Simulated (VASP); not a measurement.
# ZrS (Fmmm) in VASP: a series of runs, part 2 of 2

VASP 6.6.1. Earlier steps stand in the parts before.

## (3) Single point, PBEsol (strain +0.0225 x Voigt [1, -1, 0, 0, 0, 0])

File INCAR:

```
PREC = Accurate
ENCUT = 520
EDIFF = 1E-6
ISMEAR = 0
SIGMA = 0.15
LREAL = False
LASPH = True
NELM = 80
ALGO = Fast
ISIF = 2
LWAVE = False
LCHARG = False
GGA = PS
NBANDS = 16
```

File KPOINTS:

```
regular mesh
0
Gamma
  16 16 16
```

File POSCAR:

```
ZrS
1.0
    0.0000000000      2.5659375000      2.6250000000
    2.6840625000      0.0000000000      2.6250000000
    2.6840625000      2.5659375000      0.0000000000
Zr S
1 1
Direct
    0.0000000000      0.0000000000      0.0000000000
    0.5000000000      0.5000000000      0.5000000000
```

Potentials or basis: VASP PAW PBE potentials, release 64 (Zr_sv, S).

Command:

```console
$ cat potpaw_PBE.64/Zr_sv/POTCAR potpaw_PBE.64/S/POTCAR > POTCAR
$ mpirun -np 1 vasp_std > vasp.out
```

OUTCAR:

```text
PREC = Accurate
   ENCUT = 520
   EDIFF = 1E-6
   ISMEAR = 0
   LREAL = False
   LASPH = True
   NELM = 80
   ISIF = 2
   GGA = PS

 ion  position               nearest neighbor table
   1  0.000  0.000  0.000-   2 2.57   2 2.57   2 2.62   2 2.62   2 2.68   2 2.68
   2  0.500  0.500  0.500-   1 2.57   1 2.57   1 2.62   1 2.62   1 2.68   1 2.68

  LATTYP: Found a face centered orthorhombic cell.
 ALAT       =     5.1318750000
 B/A-ratio  =     1.0230179028
 C/A-ratio  =     1.0460358056

  Lattice vectors:

 A1 = (  -2.6840625000,   0.0000000000,  -2.6250000000)
 A2 = (  -2.6840625000,   2.5659375000,   0.0000000000)
 A3 = (   0.0000000000,   2.5659375000,  -2.6250000000)

Analysis of symmetry for initial positions (statically):
=====================================================================
 Subroutine PRICEL returns:
 Original cell was already a primitive cell.

 Routine SETGRP: Setting up the symmetry group for a
 face centered orthorhombic supercell.

 Subroutine GETGRP returns: Found  8 space group operations
 (whereof  8 operations were pure point group operations)
 out of a pool of  8 trial point group operations.

The static configuration has the point symmetry D_2h.

Analysis of symmetry for dynamics (positions and initial velocities):
=====================================================================
 Subroutine PRICEL returns:
 Original cell was already a primitive cell.

 Routine SETGRP: Setting up the symmetry group for a
 face centered orthorhombic supercell.

 Subroutine GETGRP returns: Found  8 space group operations
 (whereof  8 operations were pure point group operations)
 out of a pool of  8 trial point group operations.

The dynamic configuration has the point symmetry D_2h.

 Subroutine INISYM returns: Found  8 space group operations
[... 112 lines left out ...]
   ISMEAR =     0;   SIGMA  =   0.15  broadening in eV -4-tet -1-fermi 0-gaus
   EFERMI_NEDOS =   21; number of points for ismear=-14 and -15
   IALGO  =     68    algorithm
   IMIX   =      4    mixing-type and parameters
     AMIX     =   0.40;   BMIX     =  1.00
     AMIX_MAG =   1.60;   BMIX_MAG =  1.00
  volume/ion in A,a.u.               =      18.08       122.00
  Fermi-wavevector in a.u.,A,eV,Ry     =   1.297477  2.451876 22.904681  1.683447
  Thomas-Fermi vector in A             =   2.428867
   LORBIT       =      0    0 simple, 1 ext, 2 COOP (PROOUT), +10 PAW based schemes
   GGA     = PS    functional components
   LHFCALC =     F    Hartree Fock is set to
   AEXX    =    0.0000 exact exchange contribution
   IVDW    =     0    specifies the selected vdW correction
   LEPSILON=     F    determine dielectric tensor
   LRPA    =     F    only Hartree local field effects (RPA)
 non-spin polarized calculation
 RMM-DIIS sequential band-by-band and
 Gauss-broadening in eV      SIGMA  =   0.15
  energy-cutoff  :      520.00
  volume of cell :       36.16
 maximum number of plane-waves:       990
   NGX = 13   NGY = 13   NGZ = 13

 number of electron      18.0000000 magnetization

 Free energy of the ion-electron system (eV)
  ---------------------------------------------------
  ext. energy  EPLUGINS =         0.00000000
  ---------------------------------------------------
  free energy    TOTEN  =       -16.46038740 eV

  energy without entropy =      -16.44597072  energy(sigma->0) =      -16.45317906

 E-fermi :  10.5998     XC(G=0): -11.4605

 val. band max:       10.5985604756   @ k =   0.1250  -0.0625   0.0625
 cond. band min:      10.5998791462   @ k =   0.1250   0.2500   0.0625
 fundamental gap:      0.0013186707
 Fermi energy:        10.5997793972

 k-point     1 :       0.0000    0.0000    0.0000
  band No.  band energies     occupation
      1     -39.2718      2.00000
      2     -17.2827      2.00000
      3     -17.2686      2.00000
      4     -17.2571      2.00000
      5      -5.2164      2.00000
      6       7.0445      2.00000
[... 433 lines left out ...]
      3     -17.2771      2.00000
      4     -17.2658      2.00000
      5      -5.0843      2.00000
      6       6.2807      2.00000
[... 8 lines left out ...]
     15      18.1726      0.00000
     16      22.0495      0.00000

 [... further k-points ...]

------------------------ aborting loop because EDIFF is reached ----------------------------------------

  FORCE on cell =-STRESS in cart. coord.  units (eV):
  Direction    XX          YY          ZZ          XY          YZ          ZX
  --------------------------------------------------------------------------------------
  -------------------------------------------------------------------------------------
  Total       -2.4166328      0.0479422     -1.4511717      0.0000000      0.0000000      0.0000000
  in kB     -107.0836688      2.1243727    -64.3030213      0.0000000      0.0000000      0.0000000
  external PRESSURE =     -56.4207725 kB  Pullay stress =       0.0000000 kB

 VOLUME and BASIS-vectors are now :
 -----------------------------------------------------------------------------
  energy-cutoff  :      520.00
  volume of cell :       36.16
      direct lattice vectors                 reciprocal lattice vectors
     0.000000000  2.565937500  2.625000000    -0.186284783  0.194860553  0.190476190
     2.684062500  0.000000000  2.625000000     0.186284783 -0.194860553  0.190476190
     2.684062500  2.565937500  0.000000000     0.186284783  0.194860553 -0.190476190

 POSITION                                       TOTAL-FORCE (eV/Angst)
 -----------------------------------------------------------------------------------
      0.00000      0.00000      0.00000         0.000000      0.000000      0.000000
      2.68406      2.56594      2.62500         0.000000     -0.000000     -0.000000
 -----------------------------------------------------------------------------------
    total drift:                                0.000000      0.000000      0.000000

  FREE ENERGIE OF THE ION-ELECTRON SYSTEM (eV)
  ---------------------------------------------------
  free  energy   TOTEN  =       -16.4603873964 eV

  energy  without entropy=      -16.4459707249  energy(sigma->0) =      -16.45317906
```

Wall time 7.7 min (1 thread of Oxide Virtual Turin-like, shared host); peak memory 0.41 GiB.

Results:

* Free energy: -16.4604 eV
* Pressure: -5.6 GPa
* Band gap on the k mesh: zero (bands 9 and 10 overlap by 2.75 eV)

Caveat: the cell differs from its parent crystal (strain +0.0225 x Voigt [1, -1, 0, 0, 0, 0]); the stress differs along the axes, from -11 to 0 GPa; the PAW data sets were made with another functional, which shifts forces and pressure a little.

## (4) Single point, PBEsol (strain +0.0075 x Voigt [1, -1, 0, 0, 0, 0])

File INCAR:

```
SYSTEM = ZrS
ALGO = Fast ; EDIFF = 1E-7
ENCUT = 520 ; GGA = PS
ISIF = 2 ; ISMEAR = 0
LASPH = .TRUE. ; LCHARG = .FALSE.
LREAL = .FALSE. ; LWAVE = .FALSE.
NBANDS = 16 ; NELM = 60
PREC = Accurate ; SIGMA = 0.15
```

File KPOINTS:

```
k-points
0
G
  16 16 16
  0 0 0
```

File POSCAR:

```
ZrS
1.0
    0.0000000000      2.6053125000      2.6250000000
    2.6446875000      0.0000000000      2.6250000000
    2.6446875000      2.6053125000      0.0000000000
Zr S
1 1
Direct
    0.0000000000      0.0000000000      0.0000000000
    0.5000000000      0.5000000000      0.5000000000
```

Command:

```console
$ cat potpaw_PBE.64/Zr_sv/POTCAR potpaw_PBE.64/S/POTCAR > POTCAR
$ mpirun -np 1 vasp_std > vasp.out
```

It took 20 min on 1 thread of Oxide Virtual Turin-like, shared host; peak memory 0.41 GiB.

The run converged. Its results:

```
Free energy            : -16.4842 eV
Pressure               : -6.2 GPa
Band gap on the k mesh : zero (bands 9 and 10 overlap by 2.80 eV)
```

Stress tensor (GPa, compression positive):
```
-7.93  0.00  0.00
 0.00 -4.38  0.00
 0.00  0.00 -6.31
```

Levels at points of the mesh, in eV from the Fermi level:
| k point | band 7 | band 8 | band 9 | band 10 | band 11 | band 12 |
| --- | --- | --- | --- | --- | --- | --- |
| (0.00, 0.00, 0.00) | -3.52 | -3.50 | -1.44 | -1.37 | -1.29 | -0.72 |
| (0.50, 0.00, 0.00) | -5.97 | -5.96 | 1.43 | 1.48 | 1.77 | 1.87 |
| (0.50, 0.50, 0.00) | -4.46 | -4.46 | -3.46 | 0.50 | 2.31 | 2.41 |
| (0.50, 0.00, 0.50) | -4.50 | -4.50 | -3.45 | 0.54 | 2.33 | 2.38 |
| (0.00, 0.50, 0.50) | -4.43 | -4.43 | -3.47 | 0.47 | 2.34 | 2.39 |

Caveat: the cell differs from its parent crystal (strain +0.0075 x Voigt [1, -1, 0, 0, 0, 0]); the cell stands under tension; the PAW data sets were made with another functional, which shifts forces and pressure a little.

## (5) The runs side by side

| cell | further INCAR settings | gap on the mesh (eV) | pressure (GPa) |
| --- | --- | --- | --- |
| a = 3.685, b = 3.740, c = 3.713 Å, angles 59.3, 60.7, 60.0°, 2 atoms | ALGO = Fast; EDIFF = 1e-07; NBANDS = 16 | none | -6.0 |
| a = 3.671, b = 3.754, c = 3.713 Å, angles 58.9, 61.1, 60.0°, 2 atoms | ALGO = Fast; EDIFF = 1e-06; NBANDS = 16 | none | -5.6 |
| a = 3.698, b = 3.726, c = 3.712 Å, angles 59.6, 60.4, 60.0°, 2 atoms | ALGO = Fast; EDIFF = 1e-07; NBANDS = 16 | none | -6.2 |

Alike in all rows: task single point; level PBEsol; potentials or basis VASP PAW PBE potentials, release 64 (Zr_sv, S); no spin polarisation; k mesh 16 × 16 × 16; cutoff (eV) 520; smearing gaussian 0.15 eV.

Caveats: the PAW data sets were made with another functional, which shifts forces and pressure a little; the stress differs along the axes, from -9 to -2 GPa (at least some runs); the stress differs along the axes, from -11 to 0 GPa (at least some runs); the cell stands under tension (at least some runs).

Total energies depend on the potentials used, so only differences within one code and one set of settings carry meaning.
